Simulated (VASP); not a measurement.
Crystal: Mn.

```
Mn
1.0
    -1.54050    1.54050    1.54050
     1.54050   -1.54050    1.54050
     1.54050    1.54050   -1.54050
Mn
1
Direct
  0.00000 0.00000 0.00000
```

This isn't the form of Mn at room conditions, which is a 58-atom cubic cell.

Base run:

```yaml
Program: VASP 6.6.1
Functional: revPBE
Potentials_or_basis: VASP PAW PBE potentials, release 64 (Mn_pv)
Cutoff: 500 eV
k_mesh: 10 × 10 × 10
Occupations: fermi-dirac, width 0.1 eV
Spin: collinear spin, ferromagnetic start
Starting_moments: "[2.8] μB"
```

Its results: pressure -6.7 GPa; net moment 3.05 μB per cell; site moments Mn +2.99 μB.

Q: The run is repeated on the same cell with these changes: functional from revPBE to LDA; potentials or basis from VASP PAW PBE potentials, release 64 (Mn_pv) to VASP PAW LDA potentials, release 64 (Mn_pv). What comes out?

A: Pressure -47.4 GPa; net moment 1.26 μB per cell; site moments Mn +1.25 μB.

Caveats: the cell stands under tension; the PAW data sets were made with another functional, which shifts forces and pressure a little (at least some runs).

Wall-clock times: LDA single point, 14 s; revPBE single point, 30 s. They ran on one MPI rank of AMD EPYC 7R13 (Zen 3). Launch command: `mpirun -np 1 vasp_std > vasp.out`. Each time covers all that its run computed. The hosts were shared with other jobs.
